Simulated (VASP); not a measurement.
# SiO2 (P4_12_12) in VASP: a series of runs

Aim: see how the results for SiO2 move with the level of theory and the settings. Levels: HSE06, PBE0. Tasks: single point.

Everything below comes from runs of VASP 6.6.1. Logs are shortened: lines on timing, memory, paths and dates and some standing lists are left out, and cuts for length are marked.

### Step 1. The cell of the first run

The structure is tetragonal, space group P4_12_12 (No. 92). The conventional cell has a = 4.979 Å, b = 4.979 Å, c = 6.915 Å, α = 90.00°, β = 90.00°, γ = 90.00°. Si (site symmetry 2) has 4 O at 1.61 Å within 2.1 Å. Within 2.1 Å of O (site symmetry 1) lie 2 Si at 1.61 Å.

### Step 2. Single point, HSE06

POSCAR reads:

```
SiO2
1.0
    4.9791701692      0.0000000000      0.0000000000
    0.0000000000      4.9791701692      0.0000000000
    0.0000000000      0.0000000000      6.9148790897
Si O
4 8
Direct
    0.3024587797      0.3024587797      0.0000000000
    0.1975412203      0.8024587797      0.2500000000
    0.6975412203      0.6975412203      0.5000000000
    0.8024587797      0.1975412203      0.7500000000
    0.2381684668      0.1092705793      0.1814546301
    0.3907294207      0.7381684668      0.4314546301
    0.7618315332      0.8907294207      0.6814546301
    0.6092705793      0.2618315332      0.9314546301
    0.7381684668      0.3907294207      0.5685453699
    0.8907294207      0.7618315332      0.3185453699
    0.2618315332      0.6092705793      0.0685453699
    0.1092705793      0.2381684668      0.8185453699
```

INCAR.step1 reads:

```
SYSTEM = SiO2
  PREC = Accurate
  ENCUT = 520
  EDIFF = 1E-5
  ISMEAR = 0
  SIGMA = 0.01
  LREAL = .False.
  LASPH = .True.
  NELM = 100
  ALGO = Normal
  ISIF = 2
  LWAVE = .True.
  LCHARG = .False.
  NBANDS = 44
  GGA = PE
  KPAR = 4
```

INCAR.step2 reads:

```
SYSTEM = SiO2
  PREC = Accurate
  ENCUT = 520
  EDIFF = 1E-6
  ISMEAR = 0
  SIGMA = 0.01
  LREAL = .False.
  LASPH = .True.
  NELM = 100
  ALGO = Normal
  ISIF = 2
  LWAVE = .False.
  LCHARG = .False.
  GGA = PE
  LHFCALC = .True.
  HFSCREEN = 0.2079
  PRECFOCK = Fast
  NBANDS = 44
  ISTART = 1
  KPAR = 4
```

KPOINTS reads:

```
regular mesh
0
Gamma
  4 4 2
  0 0 0
```

Potentials or basis: VASP PAW PBE potentials, release 64 (Si, O).

Started as:

```
> cat potpaw_PBE.64/Si/POTCAR potpaw_PBE.64/O/POTCAR > POTCAR
> cp INCAR.step1 INCAR
> mpirun -np 4 vasp_std > vasp.out
> cp INCAR.step2 INCAR
> mpirun -np 4 vasp_std > vasp.out
```

OUTCAR:

```text
SYSTEM = SiO2
   PREC = Accurate
   ENCUT = 520
   EDIFF = 1E-6
   ISMEAR = 0
   LREAL = .False.
   LASPH = .True.
   NELM = 100
   ISIF = 2
   GGA = PE
   LHFCALC = .True.
   HFSCREEN = 0.2079
   PRECFOCK = Fast
   ISTART = 1

 ion  position               nearest neighbor table
   1  0.302  0.302  0.000-   8 1.61  11 1.61   5 1.61  12 1.61   2 3.08   4 3.08   2 3.08   4 3.08

   2  0.198  0.802  0.250-   5 1.61  10 1.61   6 1.61  11 1.61   1 3.08   3 3.08   1 3.08   3 3.08

   3  0.698  0.698  0.500-   6 1.61   9 1.61   7 1.61  10 1.61   2 3.08   4 3.08   4 3.08   2 3.08

   4  0.802  0.198  0.750-   7 1.61  12 1.61   9 1.61   8 1.61   1 3.08   3 3.08   3 3.08   1 3.08

   5  0.238  0.109  0.181-   2 1.61   1 1.61
   6  0.391  0.738  0.431-   3 1.61   2 1.61
   7  0.762  0.891  0.681-   4 1.61   3 1.61
   8  0.609  0.262  0.931-   1 1.61   4 1.61
   9  0.738  0.391  0.569-   3 1.61   4 1.61
  10  0.891  0.762  0.319-   2 1.61   3 1.61
  11  0.262  0.609  0.069-   1 1.61   2 1.61
  12  0.109  0.238  0.819-   4 1.61   1 1.61

  LATTYP: Found a simple tetragonal cell.
 ALAT       =     4.9791701692
 C/A-ratio  =     1.3887613507

  Lattice vectors:

 A1 = (   4.9791701692,   0.0000000000,   0.0000000000)
 A2 = (   0.0000000000,   4.9791701692,   0.0000000000)
 A3 = (   0.0000000000,   0.0000000000,   6.9148790897)

Analysis of symmetry for initial positions (statically):
=====================================================================
 Subroutine PRICEL returns:
 Original cell was already a primitive cell.

 Routine SETGRP: Setting up the symmetry group for a
 simple tetragonal supercell.

 Subroutine GETGRP returns: Found  8 space group operations
 (whereof  2 operations were pure point group operations)
 out of a pool of 16 trial point group operations.

The static configuration has the point symmetry C_2 .
 The point group associated with its full space group is D_4 .

Analysis of symmetry for dynamics (positions and initial velocities):
=====================================================================
 Subroutine PRICEL returns:
 Original cell was already a primitive cell.

 Routine SETGRP: Setting up the symmetry group for a
 simple tetragonal supercell.

 Subroutine GETGRP returns: Found  8 space group operations
 (whereof  2 operations were pure point group operations)
 out of a pool of 16 trial point group operations.

The dynamic configuration has the point symmetry C_2 .
 The point group associated with its full space group is D_4 .

 Subroutine INISYM returns: Found  8 space group operations
 (whereof  2 operations are pure point group operations),
 and found     1 'primitive' translations

----------------------------------------------------------------------------------------

                                     Primitive cell

  volume of cell :     171.4346

  direct lattice vectors                    reciprocal lattice vectors
     4.979170169  0.000000000  0.000000000     0.200836679  0.000000000  0.000000000
     0.000000000  4.979170169  0.000000000     0.000000000  0.200836679  0.000000000
     0.000000000  0.000000000  6.914879090     0.000000000  0.000000000  0.144615688

  length of vectors
     4.979170169  4.979170169  6.914879090     0.200836679  0.200836679  0.144615688

  position of ions in fractional coordinates (direct lattice)
     0.302458780  0.302458780  0.000000000
     0.197541220  0.802458780  0.250000000
     0.697541220  0.697541220  0.500000000
     0.802458780  0.197541220  0.750000000
     0.238168467  0.109270579  0.181454630
     0.390729421  0.738168467  0.431454630
     0.761831533  0.890729421  0.681454630
     0.609270579  0.261831533  0.931454630
     0.738168467  0.390729421  0.568545370
     0.890729421  0.761831533  0.318545370
     0.261831533  0.609270579  0.068545370
     0.109270579  0.238168467  0.818545370
[... 28 lines left out ...]
     0.000000000  0.050209170  0.000000000     0.000000000  0.250000000  0.000000000
     0.000000000  0.000000000  0.072307844     0.000000000  0.000000000  0.500000000

  Length of vectors
     0.050209170  0.050209170  0.072307844

  Shift w.r.t. Gamma in fractional coordinates (k-lattice)
     0.000000000  0.000000000  0.000000000

 Subroutine IBZKPT returns following result:
 ===========================================

 Found     12 irreducible k-points:

 Following reciprocal coordinates:
            Coordinates               Weight
  0.000000  0.000000  0.000000      1.000000
  0.250000  0.000000  0.000000      4.000000
  0.500000  0.000000  0.000000      2.000000
  0.250000  0.250000  0.000000      4.000000
  0.500000  0.250000  0.000000      4.000000
  0.500000  0.500000  0.000000      1.000000
  0.000000  0.000000  0.500000      1.000000
  0.250000  0.000000  0.500000      4.000000
  0.500000  0.000000  0.500000      2.000000
  0.250000  0.250000  0.500000      4.000000
  0.500000  0.250000  0.500000      4.000000
  0.500000  0.500000  0.500000      1.000000
   k-points           NKPTS =     12   k-points in BZ     NKDIM =     32   number of bands    NBANDS=     44
   number of dos      NEDOS =    301   number of ions     NIONS =     12
   total plane-waves  NPLWV =  86400
   dimension x,y,z NGX =    40 NGY =   40 NGZ =   54
   dimension x,y,z NGXF=    80 NGYF=   80 NGZF=  108
   ions per type =               4   8
   NGX,Y,Z   is equivalent  to a cutoff of  13.36, 13.36, 12.98 a.u.
   NGXF,Y,Z  is equivalent  to a cutoff of  26.71, 26.71, 25.97 a.u.
 SYSTEM =  SiO2
   PREC   = accura    normal or accurate (medium, high low for compatibility)
   ISTART =      1    job   : 0-new  1-cont  2-samecut
   ICHARG =      0    charge: 1-file 2-atom 10-const
   ISPIN  =      1    spin polarized calculation?
   LNONCOLLINEAR =      F non collinear calculations
   LSORBIT =      F    spin-orbit coupling
   LASPH  =      T    aspherical Exc in radial PAW
   ENCUT  =  520.0 eV  38.22 Ry    6.18 a.u.   9.26  9.26 12.86*2*pi/ulx,y,z
   NELM   =    100;   NELMIN=  2; NELMDL=  0     # of ELM steps
   EDIFF  = 0.1E-05   stopping-criterion for ELM
   LREAL  =      F    real-space projection
   EDIFFG = 0.1E-04   stopping-criterion for IOM
   NSW    =      0    number of steps for IOM
   IBRION =     -1    ionic relax: 0-MD 1-quasi-New 2-CG
   NFREE  =      0    steps in history (QN), initial steepest desc. (CG)
   ISIF   =      2    stress and relaxation
   ISYM   =      3    0-nonsym 1-usesym 2-fastsym
   POTIM  = 0.5000    time-step for ionic-motion
   TEBEG  =    0.0;   TEEND  =   0.0 temperature during run
   PSTRESS=    0.0 pullay stress
   NELECT =      64.0000    total number of electrons
   NUPDOWN=      -1.0000    fix difference up-down
   EMIN   =  10.00;   EMAX   =-10.00  energy-range for DOS
   EFERMI =   0.00;   METHOD = LEGACY
   ISMEAR =     0;   SIGMA  =   0.01  broadening in eV -4-tet -1-fermi 0-gaus
   EFERMI_NEDOS =   21; number of points for ismear=-14 and -15
   IALGO  =     38    algorithm
   IMIX   =      1    mixing-type and parameters
     AMIX     =   0.40;   BMIX     =  1.00
     AMIX_MAG =   1.60;   BMIX_MAG =  1.00
  volume/ion in A,a.u.               =      14.29        96.41
  Fermi-wavevector in a.u.,A,eV,Ry     =   1.178787  2.227584 18.905821  1.389539
  Thomas-Fermi vector in A             =   2.315110
   LORBIT       =      0    0 simple, 1 ext, 2 COOP (PROOUT), +10 PAW based schemes
   GGA     = PE    functional components
   LHFCALC =     T    Hartree Fock is set to
   PRECFOCK=fast      Normal, Fast or Accurate (Low or Medium for compatibility)
   ENCUT4O =  -1.0   cutoff for four orbital integrals eV
   NKREDX  =     1    reduce k-point grid by
   NKREDY  =     1    reduce k-point grid by
   NKREDZ  =     1    reduce k-point grid by
   AEXX    =    0.2500 exact exchange contribution
   HFSCREEN=    0.2079 screening length (either q_TF or 0.3 A-1)
   HFSCREENC=   0.2079 screening length for correlation (either q_TF or 0.3 A-1)
   ENCUTFOCK=  -1.0 apply spherical cutoff to Coloumb kernel
   IVDW    =     0    specifies the selected vdW correction
   LEPSILON=     F    determine dielectric tensor
   LRPA    =     F    only Hartree local field effects (RPA)
 non-spin polarized calculation
 Gauss-broadening in eV      SIGMA  =   0.01
  energy-cutoff  :      520.00
  volume of cell :      171.43
 maximum number of plane-waves:      4636
 NGX is ok and might be reduce to    40

 number of electron      63.9999965 magnetization

 Free energy of the ion-electron system (eV)
  ---------------------------------------------------
  ext. energy  EPLUGINS =         0.00000000
  ---------------------------------------------------
  free energy    TOTEN  =      -116.66993561 eV

  energy without entropy =     -116.66993561  energy(sigma->0) =     -116.66993561

 E-fermi :  -1.1274     XC(G=0):  -6.9919

 val. band max:       -1.1869660686   @ k =   0.0000   0.0000   0.0000
 cond. band min:       6.3288199304   @ k =   0.0000   0.0000   0.0000
 fundamental gap:      7.5157859990
 Fermi energy:        -1.1274164941

 k-point     1 :       0.0000    0.0000    0.0000
  band No.  band energies     occupation
      1     -22.2175      2.00000
      2     -21.2623      2.00000
      3     -21.2623      2.00000
      4     -20.0471      2.00000
      5     -19.9989      2.00000
      6     -19.9940      2.00000
[... 553 lines left out ...]
     43      11.2582      0.00000
     44      11.2582      0.00000

------------------------ aborting loop because EDIFF is reached ----------------------------------------

  FORCE on cell =-STRESS in cart. coord.  units (eV):
  Direction    XX          YY          ZZ          XY          YZ          ZX
  --------------------------------------------------------------------------------------
  -------------------------------------------------------------------------------------
  Total        0.0404384      0.0404384     -0.0943431      0.0000000      0.0000000      0.0000000
  in kB        0.3779256      0.3779256     -0.8817026      0.0000000      0.0000000      0.0000000
  external PRESSURE =      -0.0419505 kB  Pullay stress =       0.0000000 kB

 VOLUME and BASIS-vectors are now :
 -----------------------------------------------------------------------------
  energy-cutoff  :      520.00
  volume of cell :      171.43
      direct lattice vectors                 reciprocal lattice vectors
     4.979170169  0.000000000  0.000000000     0.200836679  0.000000000  0.000000000
     0.000000000  4.979170169  0.000000000     0.000000000  0.200836679  0.000000000
     0.000000000  0.000000000  6.914879090     0.000000000  0.000000000  0.144615688

 POSITION                                       TOTAL-FORCE (eV/Angst)
 -----------------------------------------------------------------------------------
      1.50599      1.50599      0.00000         0.011675      0.011675      0.000000
      0.98359      3.99558      1.72872        -0.011675      0.011675      0.000000
      3.47318      3.47318      3.45744        -0.011675     -0.011675      0.000000
      3.99558      0.98359      5.18616         0.011675     -0.011675     -0.000000
      1.18588      0.54408      1.25474         0.014259     -0.051256     -0.065296
      1.94551      3.67547      2.98346         0.051256      0.014259     -0.065296
      3.79329      4.43509      4.71218        -0.014259      0.051256     -0.065296
      3.03366      1.30370      6.44090        -0.051256     -0.014259     -0.065296
      3.67547      1.94551      3.93142         0.014259      0.051256      0.065296
      4.43509      3.79329      2.20270         0.051256     -0.014259      0.065296
      1.30370      3.03366      0.47398        -0.014259     -0.051256      0.065296
      0.54408      1.18588      5.66014        -0.051256      0.014259      0.065296
 -----------------------------------------------------------------------------------
    total drift:                               -0.000000      0.000000     -0.000000

  FREE ENERGIE OF THE ION-ELECTRON SYSTEM (eV)
  ---------------------------------------------------
  free  energy   TOTEN  =      -116.6699356082 eV

  energy  without entropy=     -116.6699356082  energy(sigma->0) =     -116.66993561
```

Wall time 6.1 min (4 MPI ranks of Intel Xeon 6975P-C (Granite Rapids), shared host); peak memory 0.44 GiB.

Results:

* Free energy: -116.6699 eV
* Pressure: 0.0 GPa
* Largest force: 0.084 eV/Å
* Band gap on the k mesh: 7.52 eV

Forces in eV/Å, atoms in the order of the input:
```
Si   0.012  0.012  0.000
Si  -0.012  0.012  0.000
Si  -0.012 -0.012  0.000
Si   0.012 -0.012  0.000
O    0.014 -0.051 -0.065
O    0.051  0.014 -0.065
O   -0.014  0.051 -0.065
O   -0.051 -0.014 -0.065
O    0.014  0.051  0.065
O    0.051 -0.014  0.065
O   -0.014 -0.051  0.065
O   -0.051  0.014  0.065
```

Caveat: the k points lie up to 0.45 Å⁻¹ apart; the PAW data sets were made with another functional, which shifts forces and pressure a little.

### Step 3. Single point, PBE0

POSCAR is that of step 2.

INCAR.step1 reads:

```
PREC     = Accurate       # precision mode
ENCUT    = 520            # plane-wave cutoff, eV
EDIFF    = 1E-5           # SCF threshold, eV
ISMEAR   = 0              # smearing method
SIGMA    = 0.01           # smearing width, eV
LREAL    = F              # projectors in reciprocal space
LASPH    = T              # aspherical terms in the spheres
NELM     = 100            # most SCF steps
ALGO     = Normal         # electronic algorithm
ISIF     = 2              # what is computed and relaxed
LWAVE    = T              # write WAVECAR
NBANDS   = 44             # bands
GGA      = PE             # functional
KPAR     = 4
```

INCAR.step2 reads:

```
PREC     = Accurate       # precision mode
ENCUT    = 520            # plane-wave cutoff, eV
EDIFF    = 1E-6           # SCF threshold, eV
ISMEAR   = 0              # smearing method
SIGMA    = 0.01           # smearing width, eV
LREAL    = F              # projectors in reciprocal space
LASPH    = T              # aspherical terms in the spheres
NELM     = 100            # most SCF steps
ALGO     = Normal         # electronic algorithm
ISIF     = 2              # what is computed and relaxed
LWAVE    = F              # write WAVECAR
LCHARG   = T              # write CHGCAR
GGA      = PE             # functional
LHFCALC  = T              # exact exchange
AEXX     = 0.25           # exact-exchange fraction
PRECFOCK = Fast         
LVHAR    = T            
NBANDS   = 44             # bands
ISTART   = 1            
KPAR     = 4
```

KPOINTS reads:

```
Automatic mesh
0
Gamma
  4 4 2
```

Potentials or basis: VASP PAW PBE potentials, release 64 (Si, O).

Started as:

```
> cat potpaw_PBE.64/Si/POTCAR potpaw_PBE.64/O/POTCAR > POTCAR
> cp INCAR.step1 INCAR
> mpirun -np 4 vasp_std > vasp.out
> cp INCAR.step2 INCAR
> mpirun -np 4 vasp_std > vasp.out
```

Wall time 6.5 min (4 MPI ranks of Intel Xeon 6975P-C (Granite Rapids), shared host); peak memory 0.34 GiB.

It converged, with:

```yaml
Free_energy: -123.0944 eV
Pressure: -0.1 GPa
Largest_force: 0.087 eV/Å
Band_gap_on_the_k_mesh: 8.29 eV
```

Forces in eV/Å, atoms in the order of the input:
```
Si   0.012  0.012  0.000
Si  -0.012  0.012  0.000
Si  -0.012 -0.012  0.000
Si   0.012 -0.012  0.000
O    0.015 -0.053 -0.068
O    0.053  0.015 -0.068
O   -0.015  0.053 -0.068
O   -0.053 -0.015 -0.068
O    0.015  0.053  0.068
O    0.053 -0.015  0.068
O   -0.015 -0.053  0.068
O   -0.053  0.015  0.068
```

Stress tensor (GPa, compression positive):
```
-0.09  0.00  0.00
 0.00 -0.09  0.00
 0.00  0.00 -0.20
```

Levels at points of the mesh, in eV from the valence-band top:
| k point | band 29 | band 30 | band 31 | band 32 | band 33 | band 34 | band 35 | band 36 |
| --- | --- | --- | --- | --- | --- | --- | --- | --- |
| (0.00, 0.00, 0.00) | -0.71 | -0.32 | -0.32 | 0.00 | 8.29 | 11.54 | 11.54 | 12.08 |
| (0.50, 0.00, 0.00) | -0.68 | -0.68 | -0.52 | -0.52 | 10.43 | 10.43 | 11.96 | 11.96 |
| (0.50, 0.50, 0.00) | -0.61 | -0.61 | -0.56 | -0.56 | 11.42 | 11.42 | 11.59 | 11.59 |
| (0.00, 0.00, 0.50) | -0.57 | -0.57 | -0.42 | -0.42 | 9.60 | 9.60 | 12.21 | 12.21 |
| (0.50, 0.00, 0.50) | -0.97 | -0.97 | -0.19 | -0.19 | 10.86 | 10.86 | 11.59 | 11.59 |
| (0.50, 0.50, 0.50) | -0.64 | -0.64 | -0.64 | -0.64 | 11.95 | 11.95 | 11.95 | 11.95 |

Caveat: the k points lie up to 0.45 Å⁻¹ apart; the PAW data sets were made with another functional, which shifts forces and pressure a little.
